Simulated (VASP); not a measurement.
# Ta3F2 (R-3m) in VASP: single point with PBE

Aim: the single point of Ta3F2 with PBE.

All numbers are computed with VASP 6.6.1; they aren't measurements. Logs are shortened: lines on timing, memory, paths and dates and some standing lists are left out, and cuts for length are marked.

### Step 1. The cell of the first run

The structure is trigonal, space group R-3m (No. 166). The conventional cell has a = 6.077 Å, b = 6.077 Å, c = 7.527 Å, α = 90.00°, β = 90.00°, γ = 120.00°. Ta (site symmetry 2/m) has 2 F at 2.16 Å within 2.9 Å. F (site symmetry -3m) has 12 Ta at 3.04 to 3.06 Å and 8 F at 3.73 to 3.76 Å within 4.0 Å. Within 2.9 Å of F (site symmetry -3m) lie 6 Ta at 2.16 Å.

The cell was generated, and may not be a known phase.

### Step 2. Single point, PBE

The input, INCAR:

```
  PREC = Accurate
  ENCUT = 600
  EDIFF = 1E-6
  ISMEAR = 0
  SIGMA = 0.2
  LREAL = False
  LASPH = True
  NELM = 120
  ALGO = Normal
  ISIF = 2
  LWAVE = False
  LCHARG = False
  GGA = PE
  NBANDS = 32
  GGA_COMPAT = False
```

The input, KPOINTS:

```
regular mesh
0
Gamma
  4 4 4
```

The input, POSCAR:

```
Ta3F2
1.0
    3.0385403476      1.7543020866      2.5091476626
   -3.0385403476      1.7543020866      2.5091476626
    0.0000000000     -3.5086041762      2.5091476606
Ta F
3 2
Direct
    0.5000000000      0.5000000000      0.0000000000
    0.0000000000      0.5000000000      0.5000000000
    0.5000000000      0.0000000000      0.5000000000
    0.0000000000      0.0000000000      0.0000000000
    0.5000000000      0.5000000000      0.5000000000
```

Potentials or basis: VASP PAW PBE potentials, release 64 (Ta_pv, F).

Launch:

```
$ cat potpaw_PBE.64/Ta_pv/POTCAR potpaw_PBE.64/F/POTCAR > POTCAR
$ mpirun -np 1 vasp_std > vasp.out
```

OUTCAR:

```text
PREC = Accurate
   ENCUT = 600
   EDIFF = 1E-6
   ISMEAR = 0
   LREAL = False
   LASPH = True
   NELM = 120
   ISIF = 2
   GGA = PE

 ion  position               nearest neighbor table
   1  0.500  0.500  0.000-   5 2.16   5 2.16   3 3.04   2 3.04   3 3.04   2 3.04   2 3.06   3 3.06
                             3 3.06   2 3.06
   2  0.000  0.500  0.500-   5 2.16   5 2.16   1 3.04   1 3.04   3 3.04   3 3.04   3 3.06   3 3.06
                             1 3.06   1 3.06
   3  0.500  0.000  0.500-   5 2.16   5 2.16   1 3.04   1 3.04   2 3.04   2 3.04   2 3.06   2 3.06
                             1 3.06   1 3.06
   4  0.000  0.000  0.000-
   5  0.500  0.500  0.500-   2 2.16   3 2.16   3 2.16   2 2.16   1 2.16   1 2.16

  LATTYP: Found a trigonal (rhomboedric) cell.
 ALAT       =     4.3134818010
 COS(alpha) =     0.0075604328

  Lattice vectors:

 A1 = (   3.0385403476,   1.7543020866,   2.5091476626)
 A2 = (  -3.0385403476,   1.7543020866,   2.5091476626)
 A3 = (   0.0000000000,  -3.5086041762,   2.5091476606)

Analysis of symmetry for initial positions (statically):
=====================================================================
 Subroutine PRICEL returns:
 Original cell was already a primitive cell.

 Routine SETGRP: Setting up the symmetry group for a
 trigonal (rhombohedral) supercell.

 Subroutine GETGRP returns: Found 12 space group operations
 (whereof 12 operations were pure point group operations)
 out of a pool of 12 trial point group operations.

The static configuration has the point symmetry D_3d.

Analysis of symmetry for dynamics (positions and initial velocities):
=====================================================================
 Subroutine PRICEL returns:
 Original cell was already a primitive cell.

 Routine SETGRP: Setting up the symmetry group for a
 trigonal (rhombohedral) supercell.

 Subroutine GETGRP returns: Found 12 space group operations
 (whereof 12 operations were pure point group operations)
 out of a pool of 12 trial point group operations.

The dynamic configuration has the point symmetry D_3d.

 Subroutine INISYM returns: Found 12 space group operations
 (whereof 12 operations are pure point group operations),
 and found     1 'primitive' translations

----------------------------------------------------------------------------------------

                                     Primitive cell

  volume of cell :      80.2503

  direct lattice vectors                    reciprocal lattice vectors
     3.038540348  1.754302087  2.509147663     0.164552694  0.095004542  0.132847237
    -3.038540348  1.754302087  2.509147663    -0.164552694  0.095004542  0.132847237
     0.000000000 -3.508604176  2.509147661     0.000000000 -0.190009084  0.132847237

  length of vectors
     4.313481801  4.313481801  4.313481801     0.231844432  0.231844432  0.231844432

  position of ions in fractional coordinates (direct lattice)
     0.500000000  0.500000000  0.000000000
     0.000000000  0.500000000  0.500000000
     0.500000000  0.000000000  0.500000000
     0.000000000  0.000000000  0.000000000
     0.500000000  0.500000000  0.500000000

  ion indices of the primitive-cell ions
   primitive index   ion index
                 1           1
                 2           2
                 3           3
                 4           4
                 5           5

----------------------------------------------------------------------------------------

 KPOINTS: regular mesh

Automatic generation of k-mesh.
 Grid dimensions read from file:
 generate k-points for:    4    4    4

 Generating k-lattice:

  Cartesian coordinates                     Fractional coordinates (reciprocal lattice)
     0.041138173  0.023751136  0.033211809     0.250000000  0.000000000  0.000000000
    -0.041138173  0.023751136  0.033211809     0.000000000  0.250000000  0.000000000
     0.000000000 -0.047502271  0.033211809     0.000000000  0.000000000  0.250000000

  Length of vectors
     0.057961108  0.057961108  0.057961108

  Shift w.r.t. Gamma in fractional coordinates (k-lattice)
     0.000000000  0.000000000  0.000000000

 Subroutine IBZKPT returns following result:
 ===========================================

 Found     13 irreducible k-points:

 Following reciprocal coordinates:
            Coordinates               Weight
  0.000000  0.000000  0.000000      1.000000
  0.250000 -0.000000  0.000000      6.000000
  0.500000 -0.000000  0.000000      3.000000
  0.250000  0.250000  0.000000      6.000000
  0.500000  0.250000  0.000000     12.000000
 -0.250000  0.250000  0.000000      6.000000
  0.500000  0.500000  0.000000      3.000000
  0.250000  0.250000  0.250000      2.000000
  0.500000  0.250000  0.250000      6.000000
 -0.250000  0.250000  0.250000      6.000000
  0.500000  0.500000  0.250000      6.000000
 -0.250000  0.500000  0.250000      6.000000
  0.500000  0.500000  0.500000      1.000000
   k-points           NKPTS =     13   k-points in BZ     NKDIM =     13   number of bands    NBANDS=     32
   number of dos      NEDOS =    301   number of ions     NIONS =      5
   total plane-waves  NPLWV =  46656
   dimension x,y,z NGX =    36 NGY =   36 NGZ =   36
   dimension x,y,z NGXF=    72 NGYF=   72 NGZF=   72
   ions per type =               3   2
   NGX,Y,Z   is equivalent  to a cutoff of  13.87, 13.87, 13.87 a.u.
   NGXF,Y,Z  is equivalent  to a cutoff of  27.75, 27.75, 27.75 a.u.
 SYSTEM =  unknown system
   PREC   = accura    normal or accurate (medium, high low for compatibility)
   ISTART =      0    job   : 0-new  1-cont  2-samecut
   ICHARG =      2    charge: 1-file 2-atom 10-const
   ISPIN  =      1    spin polarized calculation?
   LNONCOLLINEAR =      F non collinear calculations
   LSORBIT =      F    spin-orbit coupling
   LASPH  =      T    aspherical Exc in radial PAW
   ENCUT  =  600.0 eV  44.10 Ry    6.64 a.u.   8.62  8.62  8.62*2*pi/ulx,y,z
   NELM   =    120;   NELMIN=  2; NELMDL= -5     # of ELM steps
   EDIFF  = 0.1E-05   stopping-criterion for ELM
   LREAL  =      F    real-space projection
   EDIFFG = 0.1E-04   stopping-criterion for IOM
   NSW    =      0    number of steps for IOM
   IBRION =     -1    ionic relax: 0-MD 1-quasi-New 2-CG
   NFREE  =      0    steps in history (QN), initial steepest desc. (CG)
   ISIF   =      2    stress and relaxation
   ISYM   =      2    0-nonsym 1-usesym 2-fastsym
   POTIM  = 0.5000    time-step for ionic-motion
   TEBEG  =    0.0;   TEEND  =   0.0 temperature during run
   PSTRESS=    0.0 pullay stress
   NELECT =      47.0000    total number of electrons
   NUPDOWN=      -1.0000    fix difference up-down
   EMIN   =  10.00;   EMAX   =-10.00  energy-range for DOS
   EFERMI =   0.00;   METHOD = LEGACY
   ISMEAR =     0;   SIGMA  =   0.20  broadening in eV -4-tet -1-fermi 0-gaus
   EFERMI_NEDOS =   21; number of points for ismear=-14 and -15
   IALGO  =     38    algorithm
   IMIX   =      4    mixing-type and parameters
     AMIX     =   0.40;   BMIX     =  1.00
     AMIX_MAG =   1.60;   BMIX_MAG =  1.00
  volume/ion in A,a.u.               =      16.05       108.31
  Fermi-wavevector in a.u.,A,eV,Ry     =   1.369699  2.588356 25.525558  1.876076
  Thomas-Fermi vector in A             =   2.495551
   LORBIT       =      0    0 simple, 1 ext, 2 COOP (PROOUT), +10 PAW based schemes
   GGA     = PE    functional components
   LHFCALC =     F    Hartree Fock is set to
   AEXX    =    0.0000 exact exchange contribution
   IVDW    =     0    specifies the selected vdW correction
   LEPSILON=     F    determine dielectric tensor
   LRPA    =     F    only Hartree local field effects (RPA)
 non-spin polarized calculation
 Gauss-broadening in eV      SIGMA  =   0.20
  energy-cutoff  :      600.00
  volume of cell :       80.25
 maximum number of plane-waves:      2690
 NGX is ok and might be reduce to    36

 number of electron      46.9999980 magnetization

 Free energy of the ion-electron system (eV)
  ---------------------------------------------------
  ext. energy  EPLUGINS =         0.00000000
  ---------------------------------------------------
  free energy    TOTEN  =       -36.54973594 eV

  energy without entropy =      -36.50399749  energy(sigma->0) =      -36.52686672

 E-fermi :   4.8265     XC(G=0): -11.5356

 val. band max:        4.7459598323   @ k =   0.5000   0.2500   0.0000
 cond. band min:       4.8748427427   @ k =   0.5000  -0.0000   0.0000
 fundamental gap:      0.1288829104
 Fermi energy:         4.8264590536

 k-point     1 :       0.0000    0.0000    0.0000
  band No.  band energies     occupation
      1     -30.7826      2.00000
      2     -30.7621      2.00000
      3     -30.7621      2.00000
      4     -30.0516      2.00000
      5     -30.0516      2.00000
      6     -30.0375      2.00000
[... 24 lines left out ...]
     31       9.7082      0.00000
     32       9.7308      0.00000

 k-point     2 :       0.2500   -0.0000    0.0000
  band No.  band energies     occupation
      1     -30.8217      2.00000
      2     -30.7461      2.00000
      3     -30.7327      2.00000
      4     -30.0868      2.00000
      5     -30.0664      2.00000
      6     -30.0611      2.00000
[... 24 lines left out ...]
     31       7.4370      0.00000
     32       8.3804      0.00000

 k-point     3 :       0.5000   -0.0000    0.0000
  band No.  band energies     occupation
      1     -30.8785      2.00000
      2     -30.7148      2.00000
      3     -30.7003      2.00000
      4     -30.1511      2.00000
      5     -30.0947      2.00000
      6     -30.0904      2.00000
[... 24 lines left out ...]
     31       7.0930      0.00000
     32       7.3230      0.00000

 k-point     4 :       0.2500    0.2500    0.0000
  band No.  band energies     occupation
      1     -31.0497      2.00000
      2     -30.7097      2.00000
      3     -30.5537      2.00000
      4     -30.2073      2.00000
      5     -30.0736      2.00000
      6     -30.0703      2.00000
[... 269 lines left out ...]
     31       7.9999      0.00000
     32       8.3315      0.00000

 k-point    12 :      -0.2500    0.5000    0.2500
  band No.  band energies     occupation
      1     -31.4054      2.00000
      2     -30.5100      2.00000
      3     -30.4223      2.00000
      4     -30.2740      2.00000
      5     -30.2493      2.00000
      6     -30.1818      2.00000
[... 24 lines left out ...]
     31       7.4205      0.00000
     32       7.7363      0.00000

 k-point    13 :       0.5000    0.5000    0.5000
  band No.  band energies     occupation
      1     -31.7388      2.00000
      2     -30.3319      2.00000
      3     -30.3319      2.00000
      4     -30.3295      2.00000
      5     -30.3243      2.00000
      6     -30.3243      2.00000
[... 24 lines left out ...]
     31       8.2427      0.00000
     32       8.2427      0.00000

------------------------ aborting loop because EDIFF is reached ----------------------------------------

  FORCE on cell =-STRESS in cart. coord.  units (eV):
  Direction    XX          YY          ZZ          XY          YZ          ZX
  --------------------------------------------------------------------------------------
  -------------------------------------------------------------------------------------
  Total        0.2430668      0.2430668     -0.0700233      0.0000000      0.0000000      0.0000000
  in kB        4.8527661      4.8527661     -1.3979967      0.0000000      0.0000000      0.0000000
  external PRESSURE =       2.7691785 kB  Pullay stress =       0.0000000 kB

 VOLUME and BASIS-vectors are now :
 -----------------------------------------------------------------------------
  energy-cutoff  :      600.00
  volume of cell :       80.25
      direct lattice vectors                 reciprocal lattice vectors
     3.038540348  1.754302087  2.509147663     0.164552694  0.095004542  0.132847237
    -3.038540348  1.754302087  2.509147663    -0.164552694  0.095004542  0.132847237
     0.000000000 -3.508604176  2.509147661     0.000000000 -0.190009084  0.132847237

 POSITION                                       TOTAL-FORCE (eV/Angst)
 -----------------------------------------------------------------------------------
      0.00000      1.75430      2.50915         0.000000     -0.000000     -0.000000
     -1.51927     -0.87715      2.50915         0.000000     -0.000000     -0.000000
      1.51927     -0.87715      2.50915        -0.000000     -0.000000      0.000000
      0.00000      0.00000      0.00000         0.000000     -0.000000     -0.000000
      0.00000     -0.00000      3.76372        -0.000000      0.000000      0.000000
 -----------------------------------------------------------------------------------
    total drift:                               -0.000000     -0.000000      0.000000

  FREE ENERGIE OF THE ION-ELECTRON SYSTEM (eV)
  ---------------------------------------------------
  free  energy   TOTEN  =       -36.5497359389 eV

  energy  without entropy=      -36.5039974928  energy(sigma->0) =      -36.52686672
```

It took 53 s on 1 thread of Intel Xeon (Emerald Rapids), shared host; peak memory 0.21 GiB.

What came out:

| Item | Value |
| --- | --- |
| Free energy | -36.5497 eV |
| Pressure | 0.3 GPa |
| Band gap on the k mesh | zero (an odd number of electrons rules out a gap without spin polarisation) |

Caveat: the k points lie up to 0.36 Å⁻¹ apart, too coarse for converged energies and pressures of a metal; spin-orbit coupling is left out, which moves the levels of the heavy elements.

The gap in the log of VASP goes by the Fermi energy; the results here count the filled bands.